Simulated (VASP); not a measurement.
# Ni (Im-3m) in VASP: further runs, part 2 of 2

VASP 6.6.1.

## Step 4: Relaxation of cell and atoms, PBE+D4+U

INCAR

```
SYSTEM = Ni
PREC     = Accurate       ! precision mode
ENCUT    = 600            ! plane-wave cutoff, eV
EDIFF    = 1E-7           ! SCF threshold, eV
ISMEAR   = -1             ! smearing method
SIGMA    = 0.02           ! smearing width, eV
LREAL    = .FALSE.        ! projectors in reciprocal space
LASPH    = .TRUE.         ! aspherical terms in the spheres
NELM     = 150            ! most SCF steps
ALGO     = Normal         ! electronic algorithm
ISIF     = 3              ! what is computed and relaxed
LWAVE    = .FALSE.        ! write WAVECAR
LCHARG   = .FALSE.        ! write CHGCAR
LMAXMIX  = 4              ! l up to which the mixer works
LDAU     = .TRUE.         ! DFT+U
LDAUTYPE = 2            
LDAUL    = 2              ! shell
LDAUU    = 7              ! U, eV
LDAUJ    = 0            
LDAUPRINT= 1            
GGA      = PE             ! functional
IVDW     = 13             ! dispersion correction
IBRION   = 2              ! ionic algorithm
NSW      = 80             ! ionic steps
EDIFFG   = -0.01          ! ionic threshold
```

KPOINTS

```
Automatic mesh
0
G
  13 13 13
  0 0 0
```

POSCAR

```
Ni
1.0
   -1.3837154700      1.3837154700      1.3837154700
    1.3837154700     -1.3837154700      1.3837154700
    1.3837154700      1.3837154700     -1.3837154700
Ni
1
Direct
    0.0000000000      0.0000000000      0.0000000000
```

Potentials or basis: VASP PAW PBE potentials, release 64 (Ni).

The run is started by

```bash
$ cat potpaw_PBE.64/Ni/POTCAR > POTCAR
$ mpirun -np 1 vasp_std > vasp.out
```

OUTCAR:

```text
SYSTEM = Ni
   PREC = Accurate
   ENCUT = 600
   EDIFF = 1E-7
   ISMEAR = -1
   LREAL = .FALSE.
   LASPH = .TRUE.
   NELM = 150
   ISIF = 3
   GGA = PE
   IVDW = 13
   IBRION = 2
   NSW = 80
   EDIFFG = -0.01

 ion  position               nearest neighbor table
   1  0.000  0.000  0.000-

  LATTYP: Found a body centered cubic cell.
 ALAT       =     2.7674309400

  Lattice vectors:

 A1 = (  -1.3837154700,   1.3837154700,   1.3837154700)
 A2 = (   1.3837154700,  -1.3837154700,   1.3837154700)
 A3 = (   1.3837154700,   1.3837154700,  -1.3837154700)

Analysis of symmetry for initial positions (statically):
=====================================================================
 Subroutine PRICEL returns:
 Original cell was already a primitive cell.

 Routine SETGRP: Setting up the symmetry group for a
 body centered cubic supercell.

 Subroutine GETGRP returns: Found 48 space group operations
 (whereof 48 operations were pure point group operations)
 out of a pool of 48 trial point group operations.

The static configuration has the point symmetry O_h .

Analysis of symmetry for dynamics (positions and initial velocities):
=====================================================================
 Subroutine PRICEL returns:
 Original cell was already a primitive cell.

 Routine SETGRP: Setting up the symmetry group for a
 body centered cubic supercell.

 Subroutine GETGRP returns: Found 48 space group operations
 (whereof 48 operations were pure point group operations)
 out of a pool of 48 trial point group operations.

The dynamic configuration has the point symmetry O_h .

 Subroutine INISYM returns: Found 48 space group operations
 (whereof 48 operations are pure point group operations),
 and found     1 'primitive' translations

[... 193 lines left out ...]
  band No.  band energies     occupation
      1       2.3330      2.00000
      2       8.2056      2.00000
      3       8.2056      2.00000
      4       8.2056      2.00000
      5       9.6057      2.00000
      6       9.6057      2.00000
      7      41.6808      0.00000
      8      41.6808      0.00000
      9      41.6808      0.00000
[... 308 lines left out ...]
  FREE ENERGIE OF THE ION-ELECTRON SYSTEM (eV)
  ---------------------------------------------------
  free  energy   TOTEN  =        -1.6121000684 eV

  energy  without entropy=       -1.6096267941  energy(sigma->0) =       -1.61086343

atom =   1  type =  1  l = 2

 onsite density matrix

spin component  1

  0.8490  0.0000  0.0000 -0.0000 -0.0000
  0.0000  0.8490  0.0000 -0.0000 -0.0000
  0.0000  0.0000  0.9363  0.0000  0.0000
 -0.0000 -0.0000  0.0000  0.8490  0.0000
 -0.0000 -0.0000  0.0000  0.0000  0.9363

spin component  2

  0.8490  0.0000  0.0000 -0.0000 -0.0000
  0.0000  0.8490  0.0000 -0.0000 -0.0000
  0.0000  0.0000  0.9363  0.0000  0.0000
 -0.0000 -0.0000  0.0000  0.8490  0.0000
 -0.0000 -0.0000  0.0000  0.0000  0.9363

 occupancies and eigenvectors

  o =  0.8490  v =  0.0000  0.8987  0.0000 -0.4385 -0.0000  0.0000  0.0000  0.0000  0.0000  0.0000      0.0000  0.0000  0.0000  0.0000  0.0000  0.0000  0.0000  0.0000  0.0000  0.0000
  o =  0.8490  v =  0.0000  0.0000  0.0000  0.0000  0.0000  0.0000  0.8987  0.0000 -0.4385 -0.0000      0.0000  0.0000  0.0000  0.0000  0.0000  0.0000  0.0000  0.0000  0.0000  0.0000
  o =  0.8490  v =  1.0000  0.0000  0.0000  0.0000  0.0000  0.0000  0.0000  0.0000  0.0000  0.0000      0.0000  0.0000  0.0000  0.0000  0.0000  0.0000  0.0000  0.0000  0.0000  0.0000
  o =  0.8490  v =  0.0000  0.0000  0.0000  0.0000  0.0000  1.0000  0.0000  0.0000  0.0000  0.0000      0.0000  0.0000  0.0000  0.0000  0.0000  0.0000  0.0000  0.0000  0.0000  0.0000
  o =  0.8490  v =  0.0000  0.4385  0.0000  0.8987  0.0000  0.0000  0.0000  0.0000  0.0000  0.0000      0.0000  0.0000  0.0000  0.0000  0.0000  0.0000  0.0000  0.0000  0.0000  0.0000
  o =  0.8490  v =  0.0000  0.0000  0.0000  0.0000  0.0000  0.0000  0.4385  0.0000  0.8987  0.0000      0.0000  0.0000  0.0000  0.0000  0.0000  0.0000  0.0000  0.0000  0.0000  0.0000
  o =  0.9363  v =  0.0000  0.0000  0.0000  0.0000  0.0000  0.0000  0.0000 -0.9127  0.0000  0.4086      0.0000  0.0000  0.0000  0.0000  0.0000  0.0000  0.0000  0.0000  0.0000  0.0000
  o =  0.9363  v =  0.0000  0.0000 -0.9127  0.0000  0.4086  0.0000  0.0000  0.0000  0.0000  0.0000      0.0000  0.0000  0.0000  0.0000  0.0000  0.0000  0.0000  0.0000  0.0000  0.0000
  o =  0.9363  v =  0.0000  0.0000  0.4086 -0.0000  0.9127  0.0000  0.0000  0.0000  0.0000  0.0000      0.0000  0.0000  0.0000  0.0000  0.0000  0.0000  0.0000  0.0000  0.0000  0.0000
  o =  0.9363  v =  0.0000  0.0000  0.0000  0.0000  0.0000  0.0000  0.0000  0.4086 -0.0000  0.9127      0.0000  0.0000  0.0000  0.0000  0.0000  0.0000  0.0000  0.0000  0.0000  0.0000

--------------------------------------- Ionic step        3  -------------------------------------------

 number of electron       9.9999995 magnetization

 Free energy of the ion-electron system (eV)
  ---------------------------------------------------
  ext. energy  EPLUGINS =         0.00000000
  ---------------------------------------------------
  free energy    TOTEN  =        -1.13012488 eV

  energy without entropy =       -1.12751555  energy(sigma->0) =       -1.12882021

 E-fermi :   9.8691     XC(G=0): -14.0325

 val. band max:        9.8655145899   @ k =   0.4615   0.0769   0.0000
 cond. band min:       9.8835688640   @ k =  -0.3846   0.4615   0.2308
 fundamental gap:      0.0180542741
 Fermi energy:         9.8691047328

 k-point     1 :       0.0000    0.0000    0.0000
  band No.  band energies     occupation
      1       1.6041      2.00000
      2       7.3191      2.00000
      3       7.3191      2.00000
      4       7.3191      2.00000
      5       8.4830      2.00000
      6       8.4830      2.00000
      7      39.5455      0.00000
      8      39.5455      0.00000
      9      39.5455      0.00000
[... 308 lines left out ...]
  FREE ENERGIE OF THE ION-ELECTRON SYSTEM (eV)
  ---------------------------------------------------
  free  energy   TOTEN  =        -1.6531436910 eV

  energy  without entropy=       -1.6505343646  energy(sigma->0) =       -1.65183903

 reached required accuracy - stopping structural energy minimisation
```

OSZICAR:

```text
N       E                     dE             d eps       ncg     rms          rms(c)
DAV:   1     0.305881375882E+02    0.30588E+02   -0.58422E+03  1544   0.175E+03
DAV:   2    -0.742235785533E+00   -0.31330E+02   -0.30593E+02  1541   0.176E+02
DAV:   3    -0.141640381487E+01   -0.67417E+00   -0.67344E+00  1679   0.370E+01
DAV:   4    -0.142200770694E+01   -0.56039E-02   -0.56035E-02  1657   0.291E+00
[... 31 lines left out ...]
DAV:   7    -0.113012422001E+01    0.11474E-04   -0.78928E-05  1818   0.143E-01    0.604E-03
DAV:   8    -0.113012498137E+01   -0.76137E-06   -0.27134E-06  1603   0.224E-02    0.152E-03
DAV:   9    -0.113012474715E+01    0.23423E-06   -0.31784E-07  1410   0.857E-03    0.591E-04
DAV:  10    -0.113012485382E+01   -0.10668E-06   -0.38177E-08   759   0.312E-03    0.554E-05
DAV:  11    -0.113012487706E+01   -0.23243E-07   -0.38223E-09   759   0.893E-04
   3 F= -.16531437E+01 E0= -.16518390E+01  d E =-.914058E-01
```

CONTCAR:

```text
Ni
   1.00000000000000
    -1.3270340796189604    1.3270340796189604    1.3270340796189604
     1.3270340796189604   -1.3270340796189604    1.3270340796189604
     1.3270340796189604    1.3270340796189604   -1.3270340796189604
  Ni
     1
Direct
     0.0000000000000000    0.0000000000000000    0.0000000000000000

  0.00000000E+00  0.00000000E+00  0.00000000E+00
```

Run time: 68 s. Hardware: 1 thread of Intel Xeon 6975P-C, shared host; peak memory 0.11 GiB.

Results:

* Free energy: -1.6531 eV
* Relaxed volume: 9.35 Å³/atom
* Relaxed cell: a = 2.298 Å, b = 2.298 Å, c = 2.298 Å, α = 109.47°, β = 109.47°, γ = 109.47°
* Space group after relaxing (to 0.05 Å): Im-3m (No. 229)
* Energy gained by relaxing: 91.4 meV/atom
* Ionic steps: 3
* Pressure after relaxing: -0.2 GPa
* Band gap on the k mesh: zero (band 5 reaches 10.29 eV, above the bottom of band 6 at 8.42 eV)
* Dispersion energy per atom: -0.523 eV

The path:
```csv
step,energy change (eV),largest force (eV/Å),pressure (GPa),volume (Å³)
1,0.0000,0.0000,-20.52,10.60
2,-0.0504,0.0000,20.52,8.65
3,-0.0914,0.0000,-0.16,9.35
```

Final structure:
```yaml
crystal:
  lattice:
    - [-1.32703, 1.32703, 1.32703]
    - [1.32703, -1.32703, 1.32703]
    - [1.32703, 1.32703, -1.32703]
  atoms:
    - { symbol: Ni, position: [0.00000, 0.00000, 0.00000] }
```

Eigenvalues of the final occupation matrices:
```csv
site,spin,trace,eigenvalues
site 1 d,1,4.42,0.85 0.85 0.85 0.94 0.94
site 1 d,2,4.42,0.85 0.85 0.85 0.94 0.94
```

Caveat: the run has no spin polarisation; U without spin polarisation on a metal has little footing; pairwise dispersion overbinds metals, which lowers pressure and volume; the U is typed as a test and isn't derived for this compound.

## Step 5: Single point, PBEsol, collinear spin, zero start

INCAR

```
  PREC = Accurate
  ENCUT = 520
  EDIFF = 1E-7
  ISMEAR = -1
  SIGMA = 0.05
  LREAL = False
  LASPH = True
  NELM = 150
  ALGO = Normal
  ISIF = 2
  LWAVE = False
  LCHARG = True
  ISPIN = 2
  MAGMOM = 0
  LORBIT = 11
  NUPDOWN = 0.0
  LMAXMIX = 4
  GGA = PS
  LELF = True
  LVHAR = True
  NBANDS = 15
```

KPOINTS

```
Automatic mesh
0
Gamma
  11 11 11
```

POSCAR is that of step 4.

The run is started by

```bash
$ cat potpaw_PBE.64/Ni/POTCAR > POTCAR
$ mpirun -np 1 vasp_std > vasp.out
```

It took 14 s on 1 thread of Intel Xeon 6975P-C, shared host; peak memory 0.13 GiB.

It converged, with:

```yaml
Free_energy: -6.0221 eV
Pressure: -4.3 GPa
Net_moment: 0.00 μB per cell
Valence_electrons_inside_the_program's_atomic_spheres: Ni 9.37
```

Caveat: the PAW data sets were made with another functional, which shifts forces and pressure a little; the total moment is fixed, so each spin has its own Fermi level.

## Step 6: Overview

| task | level | spin | U | fixed moment (μB) | cell | k mesh | cutoff (eV) | smearing | gap on the mesh (eV) | pressure (GPa) | moment (μB) |
| --- | --- | --- | --- | --- | --- | --- | --- | --- | --- | --- | --- |
| single point | RPBE | collinear, ferromagnetic start | - | - | as given | 13 × 13 × 13 | 520 | gaussian 0.02 eV | none | 13.4 | 0.59 |
| single point | PBE | collinear, ferromagnetic start | - | - | as given | 13 × 13 × 13 | 520 | gaussian 0.02 eV | none | 7.6 | 0.59 |
| relaxation of cell and atoms | PBE+D4+U | off | Ni d U = 7.0 eV | - | relaxed | 13 × 13 × 13 | 600 | fermi-dirac 0.02 eV | none | -0.2 | - |
| single point | PBEsol | collinear, zero start | - | 0.0 | as given | 11 × 11 × 11 | 520 | fermi-dirac 0.05 eV | - | -4.3 | 0.00 |

Alike in all rows: potentials or basis VASP PAW PBE potentials, release 64 (Ni).

The pressure there spans -4.3 GPa (PBEsol) to 13.4 GPa (RPBE); a positive pressure means that this level wants a larger cell, a negative one a smaller.

Caveats: the PAW data sets were made with another functional, which shifts forces and pressure a little (some runs); U without spin polarisation on a metal has little footing (some runs); pairwise dispersion overbinds metals, which lowers pressure and volume (some runs); the U is typed as a test and isn't derived for this compound (some runs); the total moment is fixed, so each spin has its own Fermi level (some runs).

Total energies depend on the potentials used, so only differences within one code and one set of settings carry meaning.
